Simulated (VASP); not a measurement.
# Pt (Pm-3m) in VASP: single point with PBEsol+D4

Aim: the single point of Pt with PBEsol+D4.

All numbers are computed with VASP 6.6.1; they aren't measurements. Logs are shortened: lines on timing, memory, paths and dates and some standing lists are left out, and cuts for length are marked.

### Step 1. The cell of the first run

The structure is cubic, space group Pm-3m (No. 221). Conventional cell: a = 4.011 Å, b = 4.011 Å, c = 4.011 Å, α = 90.00°, β = 90.00°, γ = 90.00°. Within 3.7 Å of Pt (site symmetry 4/mmm) lie 8 Pt at 2.84 Å.

This isn't the form of Pt at room conditions, which is fcc.

### Step 2. Single point, PBEsol+D4

Input file INCAR:

```
  PREC = Accurate
  ENCUT = 500
  EDIFF = 1E-6
  ISMEAR = -1
  SIGMA = 0.01
  LREAL = F
  LASPH = T
  NELM = 120
  ALGO = Normal
  ISIF = 2
  LWAVE = F
  LCHARG = F
  GGA = PS
  IVDW = 13
  NBANDS = 22
  GGA_COMPAT = F
```

Input file KPOINTS:

```
Automatic mesh
0
Gamma
  6 6 6
```

Input file POSCAR:

```
Pt
1.0
    4.0107275700      0.0000000000      0.0000000000
    0.0000000000      4.0107275700      0.0000000000
    0.0000000000      0.0000000000      4.0107275700
Pt
3
Direct
    0.0000000000      0.5000000000      0.5000000000
    0.5000000000      0.0000000000      0.5000000000
    0.5000000000      0.5000000000      0.0000000000
```

Potentials or basis: VASP PAW PBE potentials, release 64 (Pt).

Launch:

```bash
cat potpaw_PBE.64/Pt/POTCAR > POTCAR
mpirun -np 1 vasp_std > vasp.out
```

OUTCAR:

```text
PREC = Accurate
   ENCUT = 500
   EDIFF = 1E-6
   ISMEAR = -1
   LREAL = F
   LASPH = T
   NELM = 120
   ISIF = 2
   GGA = PS
   IVDW = 13

 ion  position               nearest neighbor table
   1  0.000  0.500  0.500-   2 2.84   3 2.84   3 2.84   2 2.84   2 2.84   3 2.84   3 2.84   2 2.84

   2  0.500  0.000  0.500-   1 2.84   3 2.84   3 2.84   1 2.84   3 2.84   3 2.84   1 2.84   1 2.84

   3  0.500  0.500  0.000-   1 2.84   2 2.84   1 2.84   2 2.84   2 2.84   2 2.84   1 2.84   1 2.84

  LATTYP: Found a simple cubic cell.
 ALAT       =     4.0107275700

  Lattice vectors:

 A1 = (   4.0107275700,   0.0000000000,   0.0000000000)
 A2 = (   0.0000000000,   4.0107275700,   0.0000000000)
 A3 = (   0.0000000000,   0.0000000000,   4.0107275700)

Analysis of symmetry for initial positions (statically):
=====================================================================
 Subroutine PRICEL returns:
 Original cell was already a primitive cell.

 Routine SETGRP: Setting up the symmetry group for a
 simple cubic supercell.

 Subroutine GETGRP returns: Found 48 space group operations
 (whereof 48 operations were pure point group operations)
 out of a pool of 48 trial point group operations.

The static configuration has the point symmetry O_h .

Analysis of symmetry for dynamics (positions and initial velocities):
=====================================================================
 Subroutine PRICEL returns:
 Original cell was already a primitive cell.

 Routine SETGRP: Setting up the symmetry group for a
 simple cubic supercell.

 Subroutine GETGRP returns: Found 48 space group operations
 (whereof 48 operations were pure point group operations)
 out of a pool of 48 trial point group operations.

The dynamic configuration has the point symmetry O_h .

 Subroutine INISYM returns: Found 48 space group operations
 (whereof 48 operations are pure point group operations),
 and found     1 'primitive' translations

----------------------------------------------------------------------------------------

                                     Primitive cell

  volume of cell :      64.5163

  direct lattice vectors                    reciprocal lattice vectors
     4.010727570  0.000000000  0.000000000     0.249331320  0.000000000  0.000000000
     0.000000000  4.010727570  0.000000000     0.000000000  0.249331320  0.000000000
     0.000000000  0.000000000  4.010727570     0.000000000  0.000000000  0.249331320

  length of vectors
     4.010727570  4.010727570  4.010727570     0.249331320  0.249331320  0.249331320

  position of ions in fractional coordinates (direct lattice)
     0.000000000  0.500000000  0.500000000
     0.500000000  0.000000000  0.500000000
     0.500000000  0.500000000  0.000000000

  ion indices of the primitive-cell ions
   primitive index   ion index
                 1           1
                 2           2
                 3           3

----------------------------------------------------------------------------------------

 KPOINTS: Automatic mesh

Automatic generation of k-mesh.
 Grid dimensions read from file:
 generate k-points for:    6    6    6

 Generating k-lattice:

  Cartesian coordinates                     Fractional coordinates (reciprocal lattice)
     0.041555220  0.000000000  0.000000000     0.166666667  0.000000000  0.000000000
     0.000000000  0.041555220  0.000000000     0.000000000  0.166666667  0.000000000
     0.000000000  0.000000000  0.041555220     0.000000000  0.000000000  0.166666667

  Length of vectors
     0.041555220  0.041555220  0.041555220

  Shift w.r.t. Gamma in fractional coordinates (k-lattice)
     0.000000000  0.000000000  0.000000000

 Subroutine IBZKPT returns following result:
 ===========================================

 Found     20 irreducible k-points:

 Following reciprocal coordinates:
            Coordinates               Weight
  0.000000  0.000000  0.000000      1.000000
  0.166667  0.000000  0.000000      6.000000
  0.333333  0.000000  0.000000      6.000000
  0.500000  0.000000  0.000000      3.000000
  0.166667  0.166667  0.000000     12.000000
  0.333333  0.166667  0.000000     24.000000
[... 12 lines left out ...]
  0.500000  0.500000  0.333333      6.000000
  0.500000  0.500000  0.500000      1.000000
   k-points           NKPTS =     20   k-points in BZ     NKDIM =     20   number of bands    NBANDS=     22
   number of dos      NEDOS =    301   number of ions     NIONS =      3
   total plane-waves  NPLWV =  27000
   dimension x,y,z NGX =    30 NGY =   30 NGZ =   30
   dimension x,y,z NGXF=    60 NGYF=   60 NGZF=   60
   ions per type =               3
   NGX,Y,Z   is equivalent  to a cutoff of  12.44, 12.44, 12.44 a.u.
   NGXF,Y,Z  is equivalent  to a cutoff of  24.87, 24.87, 24.87 a.u.
 SYSTEM =  unknown system
   PREC   = accura    normal or accurate (medium, high low for compatibility)
   ISTART =      0    job   : 0-new  1-cont  2-samecut
   ICHARG =      2    charge: 1-file 2-atom 10-const
   ISPIN  =      1    spin polarized calculation?
   LNONCOLLINEAR =      F non collinear calculations
   LSORBIT =      F    spin-orbit coupling
   LASPH  =      T    aspherical Exc in radial PAW
   ENCUT  =  500.0 eV  36.75 Ry    6.06 a.u.   7.31  7.31  7.31*2*pi/ulx,y,z
   NELM   =    120;   NELMIN=  2; NELMDL= -5     # of ELM steps
   EDIFF  = 0.1E-05   stopping-criterion for ELM
   LREAL  =      F    real-space projection
   EDIFFG = 0.1E-04   stopping-criterion for IOM
   NSW    =      0    number of steps for IOM
   IBRION =     -1    ionic relax: 0-MD 1-quasi-New 2-CG
   NFREE  =      0    steps in history (QN), initial steepest desc. (CG)
   ISIF   =      2    stress and relaxation
   ISYM   =      2    0-nonsym 1-usesym 2-fastsym
   POTIM  = 0.5000    time-step for ionic-motion
   TEBEG  =    0.0;   TEEND  =   0.0 temperature during run
   PSTRESS=    0.0 pullay stress
   NELECT =      30.0000    total number of electrons
   NUPDOWN=      -1.0000    fix difference up-down
   EMIN   =  10.00;   EMAX   =-10.00  energy-range for DOS
   EFERMI =   0.00;   METHOD = LEGACY
   ISMEAR =    -1;   SIGMA  =   0.01  broadening in eV -4-tet -1-fermi 0-gaus
   EFERMI_NEDOS =   21; number of points for ismear=-14 and -15
   IALGO  =     38    algorithm
   IMIX   =      4    mixing-type and parameters
     AMIX     =   0.40;   BMIX     =  1.00
     AMIX_MAG =   1.60;   BMIX_MAG =  1.00
  volume/ion in A,a.u.               =      21.51       145.13
  Fermi-wavevector in a.u.,A,eV,Ry     =   1.268310  2.396758 21.886471  1.608610
  Thomas-Fermi vector in A             =   2.401412
   LORBIT       =      0    0 simple, 1 ext, 2 COOP (PROOUT), +10 PAW based schemes
   GGA     = PS    functional components
   LHFCALC =     F    Hartree Fock is set to
   AEXX    =    0.0000 exact exchange contribution
   IVDW    =    13    specifies the selected vdW correction
   LEPSILON=     F    determine dielectric tensor
   LRPA    =     F    only Hartree local field effects (RPA)
 non-spin polarized calculation
  energy-cutoff  :      500.00
  volume of cell :       64.52
 maximum number of plane-waves:      1662
 NGX is ok and might be reduce to    30
   NGX = 15   NGY = 15   NGZ = 15

 number of electron      30.0000006 magnetization

 Free energy of the ion-electron system (eV)
  ---------------------------------------------------
  ext. energy  EPLUGINS =         0.00000000
  ---------------------------------------------------
  free energy    TOTEN  =       -18.82944807 eV

  energy without entropy =      -18.82815397  energy(sigma->0) =      -18.82880102

 E-fermi :   5.3301     XC(G=0): -11.3711

 val. band max:        5.3107137156   @ k =   0.1667   0.1667   0.0000
 cond. band min:       5.3409897602   @ k =   0.5000   0.0000   0.0000
 fundamental gap:      0.0302760446
 Fermi energy:         5.3301259734

 k-point     1 :       0.0000    0.0000    0.0000
  band No.  band energies     occupation
      1      -2.1114      2.00000
      2       0.6701      2.00000
      3       1.0549      2.00000
      4       1.0549      2.00000
      5       1.0549      2.00000
      6       1.6043      2.00000
[... 14 lines left out ...]
     21      13.5880      0.00000
     22      16.8084      0.00000

 k-point     2 :       0.1667    0.0000    0.0000
  band No.  band energies     occupation
      1      -1.8046      2.00000
      2       0.8737      2.00000
      3       1.1127      2.00000
      4       1.2436      2.00000
      5       1.2436      2.00000
      6       1.6424      2.00000
[... 14 lines left out ...]
     21      14.9284      0.00000
     22      17.2715      0.00000

 k-point     3 :       0.3333    0.0000    0.0000
  band No.  band energies     occupation
      1      -1.0123      2.00000
      2       1.2388      2.00000
      3       1.3188      2.00000
      4       1.7944      2.00000
      5       1.7944      2.00000
      6       1.8261      2.00000
[... 14 lines left out ...]
     21      14.9834      0.00000
     22      16.6163      0.00000

 k-point     4 :       0.5000    0.0000    0.0000
  band No.  band energies     occupation
      1      -0.4342      2.00000
      2       1.3084      2.00000
      3       1.5023      2.00000
      4       2.1417      2.00000
      5       2.4806      2.00000
      6       2.4806      2.00000
[... 14 lines left out ...]
     21      14.8009      0.00000
     22      16.1540      0.00000

 k-point     5 :       0.1667    0.1667    0.0000
  band No.  band energies     occupation
      1      -1.5115      2.00000
      2       1.0794      2.00000
      3       1.1983      2.00000
      4       1.3703      2.00000
      5       1.4039      2.00000
      6       1.7827      2.00000
[... 317 lines left out ...]
 k-point    18 :       0.5000    0.3333    0.3333
  band No.  band energies     occupation
      1       0.3575      2.00000
      2       0.7085      2.00000
      3       1.0447      2.00000
      4       1.8342      2.00000
      5       2.5968      2.00000
      6       2.7203      2.00000
[... 14 lines left out ...]
     21      11.9323      0.00000
     22      13.5188      0.00000

 k-point    19 :       0.5000    0.5000    0.3333
  band No.  band energies     occupation
      1       0.5532      2.00000
      2       0.5532      2.00000
      3       0.5764      2.00000
      4       1.6755      2.00000
      5       2.7386      2.00000
      6       2.7386      2.00000
[... 14 lines left out ...]
     21      11.6908      0.00000
     22      11.6908      0.00000

 k-point    20 :       0.5000    0.5000    0.5000
  band No.  band energies     occupation
      1       0.3976      2.00000
      2       0.3976      2.00000
      3       0.3976      2.00000
      4       1.5020      2.00000
      5       2.7542      2.00000
      6       2.7542      2.00000
[... 14 lines left out ...]
     21      10.5445      0.00000
     22      10.5445      0.00000

------------------------ aborting loop because EDIFF is reached ----------------------------------------

  DFT-D4 for vdW energy calculation

  Edisp (eV):   -0.97584

  FORCE on cell =-STRESS in cart. coord.  units (eV):
  Direction    XX          YY          ZZ          XY          YZ          ZX
  --------------------------------------------------------------------------------------
  -------------------------------------------------------------------------------------
  Total     -11.80333   -11.80333   -11.80333    -0.00000     0.00000    -0.00000
  in kB    -293.12016  -293.12016  -293.12016    -0.00000     0.00000    -0.00000
  external pressure =     -293.12 kB  Pullay stress =        0.00 kB

 VOLUME and BASIS-vectors are now :
 -----------------------------------------------------------------------------
  energy-cutoff  :      500.00
  volume of cell :       64.52
      direct lattice vectors                 reciprocal lattice vectors
     4.010727570  0.000000000  0.000000000     0.249331320  0.000000000  0.000000000
     0.000000000  4.010727570  0.000000000     0.000000000  0.249331320  0.000000000
     0.000000000  0.000000000  4.010727570     0.000000000  0.000000000  0.249331320

 POSITION                                       TOTAL-FORCE (eV/Angst)
 -----------------------------------------------------------------------------------
      0.00000      2.00536      2.00536         0.000000      0.000000      0.000000
      2.00536      0.00000      2.00536         0.000000      0.000000      0.000000
      2.00536      2.00536      0.00000         0.000000      0.000000      0.000000
 -----------------------------------------------------------------------------------
    total drift:                                0.000000      0.000000     -0.000000

  FREE ENERGIE OF THE ION-ELECTRON SYSTEM (eV)
  ---------------------------------------------------
  free  energy   TOTEN  =       -19.8052843717 eV

  energy  without entropy=      -19.8039902739  energy(sigma->0) =      -19.80463732
```

Run time: 9.3 s. Hardware: 1 thread of Intel Xeon 6975P-C (Granite Rapids), shared host; peak memory 0.17 GiB.

What came out:

| Quantity | Value |
| --- | --- |
| Free energy | -19.8053 eV |
| Pressure | -29.3 GPa |
| Band gap on the k mesh | zero (bands 15 and 16 overlap by 1.36 eV) |
| Dispersion energy per atom | -0.325 eV |

Levels at points of the mesh, in eV from the Fermi level:
```tsv
k point	band 12	band 13	band 14	band 15	band 16	band 17	band 18	band 19
(0.00, 0.00, 0.00)	-0.09	0.84	1.10	1.10	1.10	4.03	4.03	4.03
(0.50, 0.00, 0.00)	-1.32	-0.81	-0.81	-0.72	0.01	1.10	7.76	7.76
(0.50, 0.50, 0.00)	-1.39	-1.34	-0.85	-0.50	-0.26	2.61	2.77	2.77
(0.50, 0.50, 0.50)	-0.34	0.50	0.78	0.78	0.78	2.51	2.51	2.51
```

Caveat: the cell stands under tension; the PAW data sets were made with another functional, which shifts forces and pressure a little; spin-orbit coupling is left out, which moves the levels of the heavy elements.
